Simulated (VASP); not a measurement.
# Au (Fm-3m) in VASP: single point with PBEsol+D4

Aim: the single point of Au with PBEsol+D4.

Everything below comes from runs of VASP 6.6.1. Logs are shortened: lines on timing, memory, paths and dates and some standing lists are left out, and cuts for length are marked.

## 1. The cell of the first run

The structure is cubic, space group Fm-3m (No. 225). Conventional cell: a = 4.057 Å, b = 4.057 Å, c = 4.057 Å, α = 90.00°, β = 90.00°, γ = 90.00°. Au (site symmetry m-3m) has 12 Au at 2.87 Å within 3.8 Å.

## 2. Single point, PBEsol+D4

Input file INCAR:

```
PREC = Accurate ; ENCUT = 500
EDIFF = 1E-6 ; ISMEAR = 0
SIGMA = 0.1 ; LREAL = False
LASPH = True ; NELM = 120
ALGO = Normal ; ISIF = 2
LWAVE = False ; LCHARG = False
GGA = PS ; IVDW = 13
NBANDS = 12 ; GGA_COMPAT = False
```

Input file KPOINTS:

```
regular mesh
0
Gamma
  18 18 18
```

Input file POSCAR:

```
Au
1.0
    0.0000000000      2.0286924485      2.0286924485
    2.0286924485      0.0000000000      2.0286924485
    2.0286924485      2.0286924485      0.0000000000
Au
1
Direct
    0.0000000000      0.0000000000      0.0000000000
```

Potentials or basis: VASP PAW PBE potentials, release 64 (Au).

Command:

```bash
cat potpaw_PBE.64/Au/POTCAR > POTCAR
mpirun -np 1 vasp_std > vasp.out
```

OUTCAR:

```text
PREC = Accurate
   ENCUT = 500
   EDIFF = 1E-6
   ISMEAR = 0
   LREAL = False
   LASPH = True
   NELM = 120
   ISIF = 2
   GGA = PS
   IVDW = 13

 ion  position               nearest neighbor table
   1  0.000  0.000  0.000-

  LATTYP: Found a face centered cubic cell.
 ALAT       =     4.0573848970

  Lattice vectors:

 A1 = (   0.0000000000,   2.0286924485,   2.0286924485)
 A2 = (   2.0286924485,   0.0000000000,   2.0286924485)
 A3 = (   2.0286924485,   2.0286924485,   0.0000000000)

Analysis of symmetry for initial positions (statically):
=====================================================================
 Subroutine PRICEL returns:
 Original cell was already a primitive cell.

 Routine SETGRP: Setting up the symmetry group for a
 face centered cubic supercell.

 Subroutine GETGRP returns: Found 48 space group operations
 (whereof 48 operations were pure point group operations)
 out of a pool of 48 trial point group operations.

The static configuration has the point symmetry O_h .

Analysis of symmetry for dynamics (positions and initial velocities):
=====================================================================
 Subroutine PRICEL returns:
 Original cell was already a primitive cell.

 Routine SETGRP: Setting up the symmetry group for a
 face centered cubic supercell.

 Subroutine GETGRP returns: Found 48 space group operations
 (whereof 48 operations were pure point group operations)
 out of a pool of 48 trial point group operations.

The dynamic configuration has the point symmetry O_h .

 Subroutine INISYM returns: Found 48 space group operations
 (whereof 48 operations are pure point group operations),
 and found     1 'primitive' translations

----------------------------------------------------------------------------------------

                                     Primitive cell

  volume of cell :      16.6985

  direct lattice vectors                    reciprocal lattice vectors
     0.000000000  2.028692449  2.028692449    -0.246464170  0.246464170  0.246464170
     2.028692449  0.000000000  2.028692449     0.246464170 -0.246464170  0.246464170
     2.028692449  2.028692449  0.000000000     0.246464170  0.246464170 -0.246464170

  length of vectors
     2.869004375  2.869004375  2.869004375     0.426888464  0.426888464  0.426888464

  position of ions in fractional coordinates (direct lattice)
     0.000000000  0.000000000  0.000000000

  ion indices of the primitive-cell ions
   primitive index   ion index
                 1           1

----------------------------------------------------------------------------------------

 KPOINTS: regular mesh

Automatic generation of k-mesh.
 Grid dimensions read from file:
 generate k-points for:   18   18   18

 Generating k-lattice:

  Cartesian coordinates                     Fractional coordinates (reciprocal lattice)
    -0.013692454  0.013692454  0.013692454     0.055555556  0.000000000  0.000000000
     0.013692454 -0.013692454  0.013692454     0.000000000  0.055555556  0.000000000
     0.013692454  0.013692454 -0.013692454     0.000000000  0.000000000  0.055555556

  Length of vectors
     0.023716026  0.023716026  0.023716026

  Shift w.r.t. Gamma in fractional coordinates (k-lattice)
     0.000000000  0.000000000  0.000000000

 Subroutine IBZKPT returns following result:
 ===========================================

 Found    195 irreducible k-points:

 Following reciprocal coordinates:
            Coordinates               Weight
  0.000000  0.000000  0.000000      1.000000
  0.055556  0.000000  0.000000      8.000000
  0.111111  0.000000  0.000000      8.000000
  0.166667  0.000000  0.000000      8.000000
  0.222222  0.000000  0.000000      8.000000
  0.277778  0.000000  0.000000      8.000000
[... 16 lines left out ...]
 -0.277778  0.055556  0.000000     24.000000
 -0.222222  0.055556  0.000000     24.000000
 [... further k-points ...]
   k-points           NKPTS =    195   k-points in BZ     NKDIM =    195   number of bands    NBANDS=     12
   number of dos      NEDOS =    301   number of ions     NIONS =      1
   total plane-waves  NPLWV =  13824
   dimension x,y,z NGX =    24 NGY =   24 NGZ =   24
   dimension x,y,z NGXF=    48 NGYF=   48 NGZF=   48
   ions per type =               1
   NGX,Y,Z   is equivalent  to a cutoff of  13.91, 13.91, 13.91 a.u.
   NGXF,Y,Z  is equivalent  to a cutoff of  27.81, 27.81, 27.81 a.u.
 SYSTEM =  unknown system
   PREC   = accura    normal or accurate (medium, high low for compatibility)
   ISTART =      0    job   : 0-new  1-cont  2-samecut
   ICHARG =      2    charge: 1-file 2-atom 10-const
   ISPIN  =      1    spin polarized calculation?
   LNONCOLLINEAR =      F non collinear calculations
   LSORBIT =      F    spin-orbit coupling
   LASPH  =      T    aspherical Exc in radial PAW
   ENCUT  =  500.0 eV  36.75 Ry    6.06 a.u.   5.23  5.23  5.23*2*pi/ulx,y,z
   NELM   =    120;   NELMIN=  2; NELMDL= -5     # of ELM steps
   EDIFF  = 0.1E-05   stopping-criterion for ELM
   LREAL  =      F    real-space projection
   EDIFFG = 0.1E-04   stopping-criterion for IOM
   NSW    =      0    number of steps for IOM
   IBRION =     -1    ionic relax: 0-MD 1-quasi-New 2-CG
   NFREE  =      0    steps in history (QN), initial steepest desc. (CG)
   ISIF   =      2    stress and relaxation
   ISYM   =      2    0-nonsym 1-usesym 2-fastsym
   POTIM  = 0.5000    time-step for ionic-motion
   TEBEG  =    0.0;   TEEND  =   0.0 temperature during run
   PSTRESS=    0.0 pullay stress
   NELECT =      11.0000    total number of electrons
   NUPDOWN=      -1.0000    fix difference up-down
   EMIN   =  10.00;   EMAX   =-10.00  energy-range for DOS
   EFERMI =   0.00;   METHOD = LEGACY
   ISMEAR =     0;   SIGMA  =   0.10  broadening in eV -4-tet -1-fermi 0-gaus
   EFERMI_NEDOS =   21; number of points for ismear=-14 and -15
   IALGO  =     38    algorithm
   IMIX   =      4    mixing-type and parameters
     AMIX     =   0.40;   BMIX     =  1.00
     AMIX_MAG =   1.60;   BMIX_MAG =  1.00
  volume/ion in A,a.u.               =      16.70       112.69
  Fermi-wavevector in a.u.,A,eV,Ry     =   1.424447  2.691814 27.606877  2.029048
  Thomas-Fermi vector in A             =   2.544937
   LORBIT       =      0    0 simple, 1 ext, 2 COOP (PROOUT), +10 PAW based schemes
   GGA     = PS    functional components
   LHFCALC =     F    Hartree Fock is set to
   AEXX    =    0.0000 exact exchange contribution
   IVDW    =    13    specifies the selected vdW correction
   LEPSILON=     F    determine dielectric tensor
   LRPA    =     F    only Hartree local field effects (RPA)
 non-spin polarized calculation
 Gauss-broadening in eV      SIGMA  =   0.10
  energy-cutoff  :      500.00
  volume of cell :       16.70
 maximum number of plane-waves:       444
 NGX is ok and might be reduce to    24

 number of electron      10.9999999 magnetization

 Free energy of the ion-electron system (eV)
  ---------------------------------------------------
  ext. energy  EPLUGINS =         0.00000000
  ---------------------------------------------------
  free energy    TOTEN  =        -3.92184505 eV

  energy without entropy =       -3.92038178  energy(sigma->0) =       -3.92111342

 E-fermi :   9.6014     XC(G=0): -13.0052

 val. band max:        9.5977278178   @ k =   0.4444   0.4444   0.0000
 cond. band min:       9.6142819006   @ k =   0.5000   0.2778   0.1111
 fundamental gap:      0.0165540828
 Fermi energy:         9.6013664838

 k-point     1 :       0.0000    0.0000    0.0000
  band No.  band energies     occupation
      1      -0.5174      2.00000
      2       4.8331      2.00000
      3       4.8331      2.00000
      4       4.8331      2.00000
      5       6.4190      2.00000
      6       6.4190      2.00000
      7      24.0925      0.00000
      8      28.2045      0.00000
      9      28.2045      0.00000
     10      28.2045      0.00000
     11      33.1366      0.00000
     12      38.0319      0.00000

 k-point     2 :       0.0556    0.0000    0.0000
  band No.  band energies     occupation
      1      -0.4073      2.00000
      2       4.7953      2.00000
      3       4.8720      2.00000
      4       4.8720      2.00000
      5       6.4007      2.00000
      6       6.4007      2.00000
      7      24.2282      0.00000
      8      27.4880      0.00000
      9      28.3402      0.00000
     10      28.3402      0.00000
     11      33.7721      0.00000
     12      36.6481      0.00000

 k-point     3 :       0.1111    0.0000    0.0000
  band No.  band energies     occupation
      1      -0.0861      2.00000
      2       4.6994      2.00000
      3       4.9733      2.00000
      4       4.9733      2.00000
      5       6.3633      2.00000
      6       6.3633      2.00000
      7      24.5488      0.00000
      8      26.0028      0.00000
      9      28.7257      0.00000
     10      28.7257      0.00000
     11      33.6327      0.00000
     12      36.0006      0.00000
[... 286 lines left out ...]
 k-point    23 :      -0.2778    0.0556    0.0000
  band No.  band energies     occupation
      1       1.8234      2.00000
      2       4.8517      2.00000
      3       5.0908      2.00000
      4       5.1129      2.00000
      5       6.6082      2.00000
      6       7.1593      2.00000
      7      19.1125      0.00000
      8      24.8419      0.00000
      9      27.7326      0.00000
     10      30.4030      0.00000
     11      31.3294      0.00000
     12      32.8721      0.00000

 k-point    24 :      -0.2222    0.0556    0.0000
  band No.  band energies     occupation
      1       1.3148      2.00000
      2       4.5415      2.00000
      3       5.1483      2.00000
      4       5.1895      2.00000
      5       6.3147      2.00000
      6       6.8166      2.00000
      7      21.3048      0.00000
      8      25.2468      0.00000
      9      28.3376      0.00000
     10      30.5431      0.00000
     11      31.2488      0.00000
     12      32.6650      0.00000

 [... further k-points ...]

------------------------ aborting loop because EDIFF is reached ----------------------------------------

  DFT-D4 for vdW energy calculation

  Edisp (eV):   -0.40379

  FORCE on cell =-STRESS in cart. coord.  units (eV):
  Direction    XX          YY          ZZ          XY          YZ          ZX
  --------------------------------------------------------------------------------------
  -------------------------------------------------------------------------------------
  Total      -0.02921    -0.02921    -0.02921     0.00000     0.00000     0.00000
  in kB      -2.80238    -2.80238    -2.80238     0.00000     0.00000     0.00000
  external pressure =       -2.80 kB  Pullay stress =        0.00 kB

 VOLUME and BASIS-vectors are now :
 -----------------------------------------------------------------------------
  energy-cutoff  :      500.00
  volume of cell :       16.70
      direct lattice vectors                 reciprocal lattice vectors
     0.000000000  2.028692449  2.028692449    -0.246464170  0.246464170  0.246464170
     2.028692449  0.000000000  2.028692449     0.246464170 -0.246464170  0.246464170
     2.028692449  2.028692449  0.000000000     0.246464170  0.246464170 -0.246464170

 POSITION                                       TOTAL-FORCE (eV/Angst)
 -----------------------------------------------------------------------------------
      0.00000      0.00000      0.00000         0.000000      0.000000      0.000000
 -----------------------------------------------------------------------------------
    total drift:                               -0.000000      0.000000     -0.000000

  FREE ENERGIE OF THE ION-ELECTRON SYSTEM (eV)
  ---------------------------------------------------
  free  energy   TOTEN  =        -4.3256327258 eV

  energy  without entropy=       -4.3241694494  energy(sigma->0) =       -4.32490109
```

Run time: 22 s. Hardware: 1 thread of Intel Xeon (Emerald Rapids), shared host; peak memory 0.17 GiB.

What came out:

- Free energy: -4.3256 eV
- Pressure: -0.3 GPa
- Band gap on the k mesh: zero (an odd number of electrons rules out a gap without spin polarisation)
- Dispersion energy per atom: -0.404 eV

Levels at points of the mesh, in eV from the Fermi level:
| k point | band 3 | band 4 | band 5 | band 6 | band 7 | band 8 | band 9 | band 10 |
| --- | --- | --- | --- | --- | --- | --- | --- | --- |
| (0.00, 0.00, 0.00) | -4.77 | -4.77 | -3.18 | -3.18 | 14.49 | 18.60 | 18.60 | 18.60 |
| (0.50, 0.00, 0.00) | -4.81 | -1.94 | -1.94 | -1.10 | 3.19 | 13.94 | 17.26 | 17.26 |
| (0.50, 0.50, 0.00) | -1.98 | -1.60 | -1.60 | 0.92 | 5.93 | 10.03 | 10.03 | 17.41 |

Caveat: the PAW data sets were made with another functional, which shifts forces and pressure a little; spin-orbit coupling is left out, which moves the levels of the heavy elements.
